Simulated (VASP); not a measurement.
Here is a VASP 6.6.1 calculation.

The input INCAR:

```
SYSTEM = Hg
PREC = Accurate ; ENCUT = 520
EDIFF = 1E-6 ; ISMEAR = -1
SIGMA = 0.1 ; LREAL = .FALSE.
LASPH = .TRUE. ; NELM = 60
ALGO = Normal ; ISIF = 2
LWAVE = .FALSE. ; LCHARG = .FALSE.
NBANDS = 19
```

The input KPOINTS:

```
regular mesh
0
G
  13 13 7
  0 0 0
```

The input POSCAR:

```
Hg
1.0
    3.1553623571      0.0000000000      0.0000000000
   -1.5776811785      2.7326239594      0.0000000000
    0.0000000000      0.0000000000      5.3522345202
Hg
2
Direct
    0.3333333333      0.6666666667      0.2500000000
    0.6666666667      0.3333333333      0.7500000000
```

Potentials or basis: VASP PAW LDA potentials, release 64 (Hg).

Launch:

```sh
$ cat potpaw_LDA.64/Hg/POTCAR > POTCAR
$ mpirun -np 1 vasp_std > vasp.out
```

Problem. What does it give for the band gap on the k mesh?

Solution. Zero (bands 12 and 13 overlap by 1.94 eV).

Problem. What does it give for the pressure?

Solution. -1.2 GPa.

Stress tensor (GPa, compression positive):
```
-1.02  0.00  0.00
 0.00 -1.02  0.00
 0.00  0.00 -1.54
```

Caveat: spin-orbit coupling is left out, which moves the levels of the heavy elements.

Timing: the LDA single point behind this (2 atoms in its input) took 83 s (wall time) on one MPI rank of virtual AMD Turin. The host was shared, so the time is rough.
